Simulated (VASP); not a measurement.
# W2C2N in VASP: notebook, part 2 of 2

VASP 6.6.1. The steps go on from the part before.

## Step 3: Single point, PBE

INCAR

```
PREC = Accurate ; ENCUT = 520
EDIFF = 1E-6 ; ISMEAR = -1
SIGMA = 0.1 ; LREAL = F
LASPH = T ; NELM = 120
ALGO = Normal ; ISIF = 2
LWAVE = F ; LCHARG = F
LDIPOL = T ; IDIPOL = 3
DIPOL = 0.5 0.5 0.485 ; GGA = PE
NBANDS = 28 ; GGA_COMPAT = F
NELMDL = -8
```

KPOINTS

```
Automatic mesh
0
Gamma
  7 7 1
```

POSCAR

```
W2C2N
1.0
    2.9065000000      0.0000000000      0.0000000000
   -1.4532500000      2.5171028361      0.0000000000
    0.0000000000      0.0000000000     19.2549000000
W C N
2 2 1
Direct
    0.0000000000      0.0000000000      0.3271894427
    0.0000000000      0.0000000000      0.4745077876
    0.6666670000      0.3333330000      0.4008486152
    0.6666670000      0.3333330000      0.5481669601
    0.6666670000      0.3333330000      0.6728105573
```

Potentials or basis: VASP PAW PBE potentials, release 64 (W_sv, C, N).

Launch:

```sh
cat potpaw_PBE.64/W_sv/POTCAR potpaw_PBE.64/C/POTCAR potpaw_PBE.64/N/POTCAR > POTCAR
mpirun -np 1 vasp_std > vasp.out
```

OUTCAR:

```text
PREC = Accurate
   ENCUT = 520
   EDIFF = 1E-6
   ISMEAR = -1
   LREAL = F
   LASPH = T
   NELM = 120
   ISIF = 2
   GGA = PE
   NELMDL = -8

 ion  position               nearest neighbor table
   1  0.000  0.000  0.327-   3 2.20   3 2.20   3 2.20   2 2.84
   2  0.000  0.000  0.475-   3 2.20   4 2.20   3 2.20   3 2.20   4 2.20   4 2.20   1 2.84
   3  0.667  0.333  0.401-   2 2.20   1 2.20   2 2.20   2 2.20   1 2.20   1 2.20
   4  0.667  0.333  0.548-   2 2.20   2 2.20   2 2.20
   5  0.667  0.333  0.673-

  LATTYP: Found a hexagonal cell.
 ALAT       =     2.9065000000
 C/A-ratio  =     6.6247720626

  Lattice vectors:

 A1 = (   2.9065000000,   0.0000000000,   0.0000000000)
 A2 = (  -1.4532500000,   2.5171028361,   0.0000000000)
 A3 = (   0.0000000000,   0.0000000000,  19.2549000000)

Analysis of symmetry for initial positions (statically):
=====================================================================
 Subroutine PRICEL returns:
 Original cell was already a primitive cell.

 Routine SETGRP: Setting up the symmetry group for a
 hexagonal supercell.

 Subroutine GETGRP returns: Found  6 space group operations
 (whereof  6 operations were pure point group operations)
 out of a pool of 24 trial point group operations.

The static configuration has the point symmetry C_3v.

Analysis of symmetry for dynamics (positions and initial velocities):
=====================================================================
 Subroutine PRICEL returns:
 Original cell was already a primitive cell.

 Routine SETGRP: Setting up the symmetry group for a
 hexagonal supercell.

 Subroutine GETGRP returns: Found  6 space group operations
 (whereof  6 operations were pure point group operations)
 out of a pool of 24 trial point group operations.

The dynamic configuration has the point symmetry C_3v.

 Subroutine INISYM returns: Found  6 space group operations
 (whereof  6 operations are pure point group operations),
 and found     1 'primitive' translations
[... 109 lines left out ...]
   GGA     = PE    functional components
   LHFCALC =     F    Hartree Fock is set to
   AEXX    =    0.0000 exact exchange contribution
   IVDW    =     0    specifies the selected vdW correction
   LEPSILON=     F    determine dielectric tensor
   LRPA    =     F    only Hartree local field effects (RPA)
 non-spin polarized calculation
  energy-cutoff  :      520.00
  volume of cell :      140.87
 maximum number of plane-waves:      3875
 NGX is ok and might be reduce to    24

 dipolmoment           0.000000      0.000000     -0.005868 electrons x Angstroem

 number of electron      41.0000001 magnetization

 dipolmoment           0.000000      0.000000      0.107684 electrons x Angstroem

 Free energy of the ion-electron system (eV)
  ---------------------------------------------------
  ext. energy  EPLUGINS =         0.00000000
  ---------------------------------------------------
  free energy    TOTEN  =       -42.68147234 eV

  energy without entropy =      -42.53146047  energy(sigma->0) =      -42.60646640

 E-fermi :  -0.6836     XC(G=0):  -6.2435

 val. band max:       -0.7071822578   @ k =   0.4286  -0.0000   0.0000
 cond. band min:      -0.6642906406   @ k =   0.1429   0.1429   0.0000
 fundamental gap:      0.0428916172
 Fermi energy:        -0.6835620165

 k-point     1 :       0.0000    0.0000    0.0000
  band No.  band energies     occupation
      1     -74.7046      2.00000
      2     -74.2205      2.00000
      3     -39.1325      2.00000
      4     -38.4586      2.00000
      5     -38.4586      2.00000
      6     -38.4568      2.00000
[... 237 lines left out ...]
     27       4.4798      0.00000
     28       5.7200      0.00000

------------------------ aborting loop because EDIFF is reached ----------------------------------------

 vacuum level on the upper side and lower side of the slab       (xc-potential included)         1.168        -1.437

  FORCE on cell =-STRESS in cart. coord.  units (eV):
  Direction    XX          YY          ZZ          XY          YZ          ZX
  --------------------------------------------------------------------------------------
  -------------------------------------------------------------------------------------
  Total       -4.5485449     -4.5485449    -10.8920039      0.0000000      0.0000000     -0.0000000
  in kB      -51.7333391    -51.7333391   -123.8813183      0.0000000      0.0000000     -0.0000000
  external PRESSURE =     -75.7826655 kB  Pullay stress =       0.0000000 kB

 VOLUME and BASIS-vectors are now :
 -----------------------------------------------------------------------------
  energy-cutoff  :      520.00
  volume of cell :      140.87
      direct lattice vectors                 reciprocal lattice vectors
     2.906500000  0.000000000  0.000000000     0.344056425  0.198641070  0.000000000
    -1.453250000  2.517102836  0.000000000     0.000000000  0.397282139  0.000000000
     0.000000000  0.000000000 19.254900000     0.000000000  0.000000000  0.051934832

 POSITION                                       TOTAL-FORCE (eV/Angst)
 -----------------------------------------------------------------------------------
      0.00000      0.00000      6.30000         0.000000     -0.000000      0.799753
      0.00000      0.00000      9.13660         0.000000     -0.000000      3.348707
      1.45325      0.83903      7.71830         0.000000     -0.000000     -1.125401
      1.45325      0.83903     10.55490        -0.000000      0.000000     -0.565243
      1.45325      0.83903     12.95490        -0.000000      0.000000     -2.457815
 -----------------------------------------------------------------------------------
    total drift:                               -0.001748      0.001010      0.000032

  FREE ENERGIE OF THE ION-ELECTRON SYSTEM (eV)
  ---------------------------------------------------
  free  energy   TOTEN  =       -42.6814723351 eV

  energy  without entropy=      -42.5314604710  energy(sigma->0) =      -42.60646640

 vacuum level on the upper side and lower side of the slab         6.885         4.182
```

Wall time 79 s (1 thread of Intel Xeon 8481C, shared host); peak memory 0.28 GiB.

What came out:

```
Free energy            : -42.6815 eV
Largest force          : 3.349 eV/Å
Band gap on the k mesh : zero (an odd number of electrons rules out a gap without spin polarisation)
```

Forces on the atoms (eV/Å):
```
W    0.000  0.000  0.800
W    0.000  0.000  3.349
C    0.000  0.000 -1.125
C    0.000  0.000 -0.565
N    0.000  0.000 -2.458
```

Levels at points of the mesh, in eV from the Fermi level:
| k point | band 17 | band 18 | band 19 | band 20 | band 21 | band 22 | band 23 | band 24 |
| --- | --- | --- | --- | --- | --- | --- | --- | --- |
| (0.00, 0.00, 0.00) | -0.98 | -0.98 | -0.80 | 0.34 | 0.34 | 1.37 | 1.37 | 1.60 |

Caveat: spin-orbit coupling is left out, which moves the levels of the heavy elements; an odd number of electrons without spin polarisation forces a metal; a magnetic or distorted state may lie lower.

The gap in the log of VASP goes by the Fermi energy; the results here count the filled bands.